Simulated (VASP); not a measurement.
**Al3BAs4: single point with PBE**

Crystal: Al3BAs4.

```
Al B As
1.0
     3.90301    0.00000    0.00000
     0.00000    3.89681    5.52702
     0.00000   -3.89681    5.52702
Al B As
3 1 4
Direct
  0.50000 0.49815 0.00017
  0.00000 0.50182 0.50182
  0.50000 0.00017 0.49815
  0.00000 0.00251 0.00251
  0.00000 0.88744 0.34132
  0.50000 0.37619 0.37619
  0.00000 0.34132 0.88744
  0.50000 0.89241 0.89241
```

```json
{
 "Program": "VASP 6.6.1",
 "Task": "single point",
 "Functional": "PBE",
 "Potentials or basis": "VASP PAW PBE potentials, release 64 (Al, B, As)",
 "Cutoff": "520 eV",
 "k mesh": "4 × 4 × 4",
 "Occupations": "gaussian, width 0.1 eV",
 "Spin": "no spin polarisation",
 "Dipole correction": "no",
 "Further INCAR settings": "ALGO = Normal; EDIFF = 1e-07; NBANDS = 26"
}
```

The pressure is 0.4 GPa. The largest force is 0.038 eV/Å. The band gap on the k mesh is 0.42 eV.

Forces on the atoms (eV/Å):
```
Al   0.000 -0.003 -0.003
Al   0.000  0.000 -0.024
Al   0.000  0.003 -0.003
B    0.000  0.000 -0.038
As   0.000  0.002  0.003
As   0.000  0.000  0.026
As   0.000 -0.002  0.003
As   0.000  0.000  0.034
```

Stress tensor (GPa, compression positive):
```
0.31 0.00 0.00
0.00 0.45 0.00
0.00 0.00 0.30
```

Levels at points of the mesh, in eV from the valence-band top:
```csv
k point,band 12,band 13,band 14,band 15,band 16,band 17,band 18,band 19,band 20,band 21
"(0.00, 0.00, 0.00)",-1.13,-0.81,-0.13,-0.09,0.00,0.42,1.11,2.11,2.11,2.51
"(0.50, 0.00, 0.00)",-3.47,-3.18,-3.09,-1.57,-0.87,2.38,3.53,4.05,4.07,4.23
"(0.00, 0.50, 0.00)",-1.70,-1.06,-0.72,-0.45,-0.43,0.93,2.34,2.57,2.82,3.78
"(0.50, 0.50, 0.00)",-3.02,-2.43,-1.97,-1.74,-1.61,1.70,2.00,2.45,2.67,4.31
"(0.00, 0.50, 0.50)",-2.04,-1.34,-1.24,-1.08,-0.89,1.37,1.82,2.87,3.53,3.53
"(0.50, 0.50, 0.50)",-2.38,-1.40,-1.07,-1.00,-0.79,0.97,1.02,1.34,1.93,2.17
```

It took 88 s on 1 thread of Intel Xeon 8481C, with other jobs on the host, peak memory 0.3 GiB.

Caveat: semilocal functionals underestimate gaps, and a narrow one can read as zero. A k mesh can miss the band edges.
